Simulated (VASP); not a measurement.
Ni, 1 atom in the cell. Symmetry: Im-3m, No. 229, cubic system. Conventional cell: a = 2.785 Å, b = 2.785 Å, c = 2.785 Å, α = 90.00°, β = 90.00°, γ = 90.00°. Ni (site symmetry m-3m) has 14 Ni at 2.41 to 2.78 Å within 3.2 Å. This isn't the form of Ni at room conditions, which is fcc.

| Quantity | Value |
| --- | --- |
| Program | VASP 6.6.1 |
| Task | single point |
| Functional | RPBE |
| Potentials or basis | VASP PAW PBE potentials, release 64 (Ni) |
| Cutoff | 600 eV |
| k mesh | 18 × 18 × 18 |
| Occupations | fermi-dirac, width 0.1 eV |
| Spin | no spin polarisation |
| Dipole correction | no |
| Further INCAR settings | ALGO = Normal; EDIFF = 1e-06; NBANDS = 11 |

Potentials or basis: VASP PAW PBE potentials, release 64 (Ni).

Run with:

```console
$ cat potpaw_PBE.64/Ni/POTCAR > POTCAR
$ mpirun -np 1 vasp_std > vasp.out
```

Hardware: 1 thread of AMD EPYC 7R13 Processor (Zen 3), with other jobs on the host.

Task: Estimate the wall time of this run.

Result: It took 18 s on 1 thread of AMD EPYC 7R13 Processor (Zen 3) (shared host), peak memory 0.11 GiB. Counts: scf iterations 12, k points 195.
